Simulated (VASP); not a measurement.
# MgSe (P6_3mc) in VASP: G0W0 quasiparticle levels with r2SCAN

Aim: the G0W0 quasiparticle levels of MgSe with r2SCAN.

All numbers are computed with VASP 6.6.1; they aren't measurements. Logs are shortened: lines on timing, memory, paths and dates and some standing lists are left out, and cuts for length are marked.

### 1 The cell of the first run

It takes space group P6_3mc (No. 186, hexagonal). Conventional cell: a = 4.223 Å, b = 4.223 Å, c = 6.812 Å, α = 90.00°, β = 90.00°, γ = 120.00°. Mg (site symmetry 3m) has 4 Se at 2.57 to 2.58 Å within 3.4 Å. Within 3.4 Å of Se (site symmetry 3m) lie 4 Mg at 2.57 to 2.58 Å.

### 2 G0W0 quasiparticle levels, r2SCAN

File POSCAR:

```
MgSe
1.0
    4.2228066936      0.0000000000      0.0000000000
   -2.1114033468      3.6570578719      0.0000000000
    0.0000000000      0.0000000000      6.8121620907
Mg Se
2 2
Direct
    0.3333333333      0.6666666667     -0.0019100036
    0.6666666667      0.3333333333      0.4980899964
    0.3333333333      0.6666666667      0.3769100036
    0.6666666667      0.3333333333      0.8769100036
```

File INCAR.step1:

```
SYSTEM = MgSe
PREC     = Accurate       ! precision mode
ENCUT    = 500            ! plane-wave cutoff, eV
EDIFF    = 1E-8           ! SCF threshold, eV
ISMEAR   = 0              ! smearing method
SIGMA    = 0.01           ! smearing width, eV
LREAL    = .False.        ! projectors in reciprocal space
LASPH    = .True.         ! aspherical terms in the spheres
NELM     = 60             ! most SCF steps
ALGO     = Normal         ! electronic algorithm
LWAVE    = .True.         ! write WAVECAR
LCHARG   = .False.        ! write CHGCAR
METAGGA  = R2SCAN         ! meta-GGA
LMIXTAU  = .True.
```

File INCAR.step2:

```
SYSTEM = MgSe
PREC     = Accurate       ! precision mode
ENCUT    = 500            ! plane-wave cutoff, eV
EDIFF    = 1E-8           ! SCF threshold, eV
ISMEAR   = 0              ! smearing method
SIGMA    = 0.01           ! smearing width, eV
LREAL    = .False.        ! projectors in reciprocal space
LASPH    = .True.         ! aspherical terms in the spheres
NELM     = 1              ! most SCF steps
ALGO     = Exact          ! electronic algorithm
LWAVE    = .True.         ! write WAVECAR
LCHARG   = .False.        ! write CHGCAR
METAGGA  = R2SCAN         ! meta-GGA
LMIXTAU  = .True.       
NBANDS   = 147            ! bands
LOPTICS  = .True.         ! frequency-dependent dielectric function
ISTART   = 1
```

File INCAR.step3:

```
SYSTEM = MgSe
PREC     = Accurate       ! precision mode
ENCUT    = 500            ! plane-wave cutoff, eV
EDIFF    = 1E-8           ! SCF threshold, eV
ISMEAR   = 0              ! smearing method
SIGMA    = 0.01           ! smearing width, eV
LREAL    = .False.        ! projectors in reciprocal space
LASPH    = .True.         ! aspherical terms in the spheres
ALGO     = EVGW0          ! electronic algorithm
LWAVE    = .False.        ! write WAVECAR
LCHARG   = .False.        ! write CHGCAR
METAGGA  = R2SCAN         ! meta-GGA
LMIXTAU  = .True.       
NELMGW   = 1            
NBANDS   = 147            ! bands
ENCUTGW  = 150.0          ! cutoff of the response function
NOMEGA   = 48             ! frequency points
PRECFOCK = Fast         
ISTART   = 1            
NBANDSGW = 16
```

File KPOINTS:

```
regular mesh
0
Gamma
  6 6 2
  0 0 0
```

Potentials or basis: VASP PAW PBE potentials, release 64 (Mg_GW, Se_GW).

Started as:

```
cat potpaw_PBE.64/Mg_GW/POTCAR potpaw_PBE.64/Se_GW/POTCAR > POTCAR
cp INCAR.step1 INCAR
mpirun -np 1 vasp_std > vasp.out
cp INCAR.step2 INCAR
mpirun -np 1 vasp_std > vasp.out
cp INCAR.step3 INCAR
mpirun -np 1 vasp_std > vasp.out
```

OUTCAR:

```text
SYSTEM = MgSe
   PREC = Accurate
   ENCUT = 500
   EDIFF = 1E-8
   ISMEAR = 0
   LREAL = .False.
   LASPH = .True.
   METAGGA = R2SCAN
   NELMGW = 1
   ENCUTGW = 150.0
   PRECFOCK = Fast
   ISTART = 1

 ion  position               nearest neighbor table
   1  0.333  0.667  0.998-   4 2.57   4 2.57   4 2.57   3 2.58
   2  0.667  0.333  0.498-   3 2.57   3 2.57   3 2.57   4 2.58
   3  0.333  0.667  0.377-   2 2.57   2 2.57   2 2.57   1 2.58
   4  0.667  0.333  0.877-   1 2.57   1 2.57   1 2.57   2 2.58

  LATTYP: Found a hexagonal cell.
 ALAT       =     4.2228066936
 C/A-ratio  =     1.6131835021

  Lattice vectors:

 A1 = (   4.2228066936,   0.0000000000,   0.0000000000)
 A2 = (  -2.1114033468,   3.6570578719,   0.0000000000)
 A3 = (   0.0000000000,   0.0000000000,   6.8121620907)

Analysis of symmetry for initial positions (statically):
=====================================================================
 Subroutine PRICEL returns:
 Original cell was already a primitive cell.

 Routine SETGRP: Setting up the symmetry group for a
 hexagonal supercell.

 Subroutine GETGRP returns: Found 12 space group operations
 (whereof  6 operations were pure point group operations)
 out of a pool of 24 trial point group operations.

The static configuration has the point symmetry C_3v.
 The point group associated with its full space group is C_6v.

Analysis of symmetry for dynamics (positions and initial velocities):
=====================================================================
 Subroutine PRICEL returns:
 Original cell was already a primitive cell.

 Routine SETGRP: Setting up the symmetry group for a
 hexagonal supercell.

 Subroutine GETGRP returns: Found 12 space group operations
 (whereof  6 operations were pure point group operations)
 out of a pool of 24 trial point group operations.

The dynamic configuration has the point symmetry C_3v.
 The point group associated with its full space group is C_6v.

 Subroutine INISYM returns: Found 12 space group operations
 (whereof  6 operations are pure point group operations),
 and found     1 'primitive' translations

----------------------------------------------------------------------------------------

                                     Primitive cell

  volume of cell :     105.2005

  direct lattice vectors                    reciprocal lattice vectors
     4.222806694  0.000000000  0.000000000     0.236809324  0.136721927  0.000000000
    -2.111403347  3.657057872  0.000000000     0.000000000  0.273443854  0.000000000
     0.000000000  0.000000000  6.812162091     0.000000000  0.000000000  0.146796272

  length of vectors
     4.222806694  4.222806694  6.812162091     0.273443854  0.273443854  0.146796272

  position of ions in fractional coordinates (direct lattice)
     0.333333333  0.666666667  0.998089996
     0.666666667  0.333333333  0.498089996
     0.333333333  0.666666667  0.376910004
     0.666666667  0.333333333  0.876910004

  ion indices of the primitive-cell ions
   primitive index   ion index
                 1           1
                 2           2
                 3           3
                 4           4

----------------------------------------------------------------------------------------

 KPOINTS: regular mesh

Automatic generation of k-mesh.
 Grid dimensions read from file:
 generate k-points for:    6    6    2

 Generating k-lattice:

  Cartesian coordinates                     Fractional coordinates (reciprocal lattice)
     0.039468221  0.022786988  0.000000000     0.166666667  0.000000000  0.000000000
     0.000000000  0.045573976  0.000000000     0.000000000  0.166666667  0.000000000
     0.000000000  0.000000000  0.073398136     0.000000000  0.000000000  0.500000000

  Length of vectors
     0.045573976  0.045573976  0.073398136

  Shift w.r.t. Gamma in fractional coordinates (k-lattice)
     0.000000000  0.000000000  0.000000000

 Subroutine IBZKPT returns following result:
 ===========================================

 Found     14 irreducible k-points:

 Following reciprocal coordinates:
            Coordinates               Weight
  0.000000  0.000000  0.000000      1.000000
  0.166667  0.000000  0.000000      6.000000
  0.333333  0.000000  0.000000      6.000000
  0.500000  0.000000  0.000000      3.000000
  0.166667  0.166667  0.000000      6.000000
  0.333333  0.166667  0.000000     12.000000
  0.333333  0.333333  0.000000      2.000000
  0.000000  0.000000  0.500000      1.000000
  0.166667  0.000000  0.500000      6.000000
  0.333333  0.000000  0.500000      6.000000
  0.500000  0.000000  0.500000      3.000000
  0.166667  0.166667  0.500000      6.000000
  0.333333  0.166667  0.500000     12.000000
  0.333333  0.333333  0.500000      2.000000
   k-points           NKPTS =     14   k-points in BZ     NKDIM =     72   number of bands    NBANDS=    147
   number of dos      NEDOS =    301   number of ions     NIONS =      4
   total plane-waves  NPLWV =  51200
   dimension x,y,z NGX =    32 NGY =   32 NGZ =   50
   dimension x,y,z NGXF=    64 NGYF=   64 NGZF=  100
   ions per type =               2   2
   NGX,Y,Z   is equivalent  to a cutoff of  12.60, 12.60, 12.20 a.u.
   NGXF,Y,Z  is equivalent  to a cutoff of  25.20, 25.20, 24.40 a.u.
 SYSTEM =  MgSe
   PREC   = accura    normal or accurate (medium, high low for compatibility)
   ISTART =      1    job   : 0-new  1-cont  2-samecut
   ICHARG =      0    charge: 1-file 2-atom 10-const
   ISPIN  =      1    spin polarized calculation?
   LNONCOLLINEAR =      F non collinear calculations
   LSORBIT =      F    spin-orbit coupling
   LASPH  =      T    aspherical Exc in radial PAW
   ENCUT  =  500.0 eV  36.75 Ry    6.06 a.u.   7.70  7.70 12.42*2*pi/ulx,y,z
   NELM   =     60;   NELMIN=  2; NELMDL=  0     # of ELM steps
   EDIFF  = 0.1E-07   stopping-criterion for ELM
   LREAL  =      F    real-space projection
   EDIFFG = 0.1E-06   stopping-criterion for IOM
   NSW    =      0    number of steps for IOM
   IBRION =     -1    ionic relax: 0-MD 1-quasi-New 2-CG
   NFREE  =      0    steps in history (QN), initial steepest desc. (CG)
   ISIF   =      0    stress and relaxation
   ISYM   =      3    0-nonsym 1-usesym 2-fastsym
   POTIM  = 0.5000    time-step for ionic-motion
   TEBEG  =    0.0;   TEEND  =   0.0 temperature during run
   PSTRESS=    0.0 pullay stress
   NELECT =      16.0000    total number of electrons
   NUPDOWN=      -1.0000    fix difference up-down
   EMIN   =  10.00;   EMAX   =-10.00  energy-range for DOS
   EFERMI =   0.00;   METHOD = LEGACY
   ISMEAR =     0;   SIGMA  =   0.01  broadening in eV -4-tet -1-fermi 0-gaus
   EFERMI_NEDOS =   21; number of points for ismear=-14 and -15
   IALGO  =     38    algorithm
   IMIX   =      4    mixing-type and parameters
     AMIX     =   0.40;   BMIX     =  1.00
     AMIX_MAG =   1.60;   BMIX_MAG =  1.00
  volume/ion in A,a.u.               =      26.30       177.48
  Fermi-wavevector in a.u.,A,eV,Ry     =   0.873861  1.651357 10.389849  0.763632
  Thomas-Fermi vector in A             =   1.993311
   LORBIT       =      0    0 simple, 1 ext, 2 COOP (PROOUT), +10 PAW based schemes
   METAGGA = R2SCAN    functional components
   LHFCALC =     T    Hartree Fock is set to
   PRECFOCK=fast      Normal, Fast or Accurate (Low or Medium for compatibility)
   ENCUT4O =  -1.0   cutoff for four orbital integrals eV
   NKREDX  =     1    reduce k-point grid by
   NKREDY  =     1    reduce k-point grid by
   NKREDZ  =     1    reduce k-point grid by
   AEXX    =    1.0000 exact exchange contribution
   HFSCREEN=    0.0000 screening length (either q_TF or 0.3 A-1)
   HFSCREENC=   0.0000 screening length for correlation (either q_TF or 0.3 A-1)
   ENCUTFOCK=  -1.0 apply spherical cutoff to Coloumb kernel
   IVDW    =     0    specifies the selected vdW correction
   LEPSILON=     F    determine dielectric tensor
   LRPA    =     F    only Hartree local field effects (RPA)
   LRPAFORCE           =     F    calculate RPA forces
   ENCUTGW             = 150.0    cutoff for response function in eV
   ENCUTGWSOFT         = 120.0    soft cutoff for Coulomb kernel in GW response function in eV
   ENCUTLF             =  -1.0    cutoff for local field effects
   NELMGW              =     1    number of iterations in solving QP/BSE equation
   NELMHF              =     1    number of iterations in the inner HF iteration
   NKREDLFX            =     1    NKREDLFY  =   1   NKREDLFZ  =   1
 non-spin polarized calculation
 Gauss-broadening in eV      SIGMA  =   0.01
  energy-cutoff  :      500.00
  volume of cell :      105.20
 maximum number of plane-waves:      2707
 NGX is ok and might be reduce to    32
  NGX = 18; NGY = 18; NGZ = 30
   NGX = 15   NGY = 15   NGZ = 25
 maximum number of plane-waves:       458
 NGX is ok and might be reduce to    18

 QP shifts <psi_nk| G(iteration)W_0 |psi_nk>: iteration 1
 for sc-GW calculations column KS-energies equals QP-energies in previous step
 and V_xc(KS)=  KS-energies - (<T + V_ion + V_H > + <T+V_H+V_ion>^1  + <V_x>^1)

 k-point   1 :       0.0000    0.0000    0.0000
  band No.  KS-energies  QP-energies   sigma(KS)   V_xc(KS)     V^pw_x(r,r')   Z            occupation Imag(sigma)

      1     -11.6558     -11.9416     -13.4820     -13.0768     -19.7149       0.7054       2.0000       1.3064
      2     -11.0524     -11.2251     -13.8092     -13.5651     -19.9198       0.7073       2.0000       1.1842
      3      -2.8406      -3.8454     -11.4631     -10.1144     -13.8987       0.7450       2.0000       0.1106
      4      -0.0946      -0.8523     -12.9477     -11.9756     -14.6637       0.7795       2.0000       0.0572
      5      -0.0946      -0.8523     -12.9477     -11.9756     -14.6637       0.7795       2.0000       0.0572
      6       0.3495      -0.3447     -13.1461     -12.2627     -14.7504       0.7858       2.0000       0.0526
[... 8 lines left out ...]
     15       8.8880       9.4566      -7.1471      -7.8658      -3.4331       0.7912       0.0000      -0.0959
     16       9.7852      10.2820      -7.1724      -7.8027      -3.3392       0.7880       0.0000      -0.1025

 k-point   2 :       0.1667    0.0000    0.0000
  band No.  KS-energies  QP-energies   sigma(KS)   V_xc(KS)     V^pw_x(r,r')   Z            occupation Imag(sigma)

      1     -11.5401     -11.8059     -13.5355     -13.1597     -19.7454       0.7074       2.0000       1.2853
      2     -10.9954     -11.1588     -13.8438     -13.6126     -19.9399       0.7071       2.0000       1.1697
      3      -2.6342      -3.6301     -11.5367     -10.2103     -13.9040       0.7509       2.0000       0.1042
      4      -0.8955      -1.7407     -12.2903     -11.1982     -14.1312       0.7739       2.0000       0.0661
      5      -0.5042      -1.2892     -12.4284     -11.4187     -14.1281       0.7775       2.0000       0.0596
      6      -0.3145      -1.1008     -12.7863     -11.7752     -14.5429       0.7777       2.0000       0.0593
[... 8 lines left out ...]
     15       8.9095       9.4373      -7.1356      -7.8067      -3.3497       0.7865       0.0000      -0.1006
     16       9.2300       9.7159      -6.9356      -7.5511      -3.2029       0.7895       0.0000      -0.1029
[... 208 lines left out ...]
      5      -1.0161      -1.8825     -12.2355     -11.1128     -14.1308       0.7717       2.0000       0.0679
      6      -1.0161      -1.8825     -12.2355     -11.1128     -14.1308       0.7717       2.0000       0.0679
[... 8 lines left out ...]
     15       9.9237      10.4240      -7.5049      -8.1520      -3.5483       0.7732       0.0000      -0.1260
     16       9.9237      10.4240      -7.5049      -8.1520      -3.5483       0.7732       0.0000      -0.1260

 k-point  14 :       0.3333    0.3333    0.5000
  band No.  KS-energies  QP-energies   sigma(KS)   V_xc(KS)     V^pw_x(r,r')   Z            occupation Imag(sigma)

      1     -10.9323     -11.0901     -13.8949     -13.6732     -19.9685       0.7117       2.0000       1.1541
      2     -10.9323     -11.0901     -13.8949     -13.6732     -19.9685       0.7117       2.0000       1.1541
      3      -2.4142      -3.3857     -11.7160     -10.4238     -14.0184       0.7517       2.0000       0.0984
      4      -2.4142      -3.3857     -11.7160     -10.4238     -14.0184       0.7517       2.0000       0.0984
      5      -1.5690      -2.4933     -11.8760     -10.6697     -13.9030       0.7661       2.0000       0.0775
      6      -1.5690      -2.4933     -11.8760     -10.6697     -13.9030       0.7661       2.0000       0.0775
[... 8 lines left out ...]
     15       9.8232      10.2624      -7.0228      -7.5816      -3.2468       0.7860       0.0000      -0.1111
     16       9.8232      10.2624      -7.0228      -7.5816      -3.2468       0.7860       0.0000      -0.1111
```

Run time: 29 min. Hardware: 1 thread of Intel Xeon Platinum 8488C (Sapphire Rapids), shared host; peak memory 2.3 GiB.

What came out:

| Property | Result |
| --- | --- |
| Quasiparticle gap | 4.42 eV |
| Least direct quasiparticle gap | 4.42 eV |
| Band gap of the starting levels on the mesh | 3.33 eV |
| Least direct gap of the starting levels on the mesh | 3.33 eV |

Caveat: the k points lie up to 0.46 Å⁻¹ apart; bands, screening cutoff and mesh are small and nothing is extrapolated, so the quasiparticle values aren't converged.
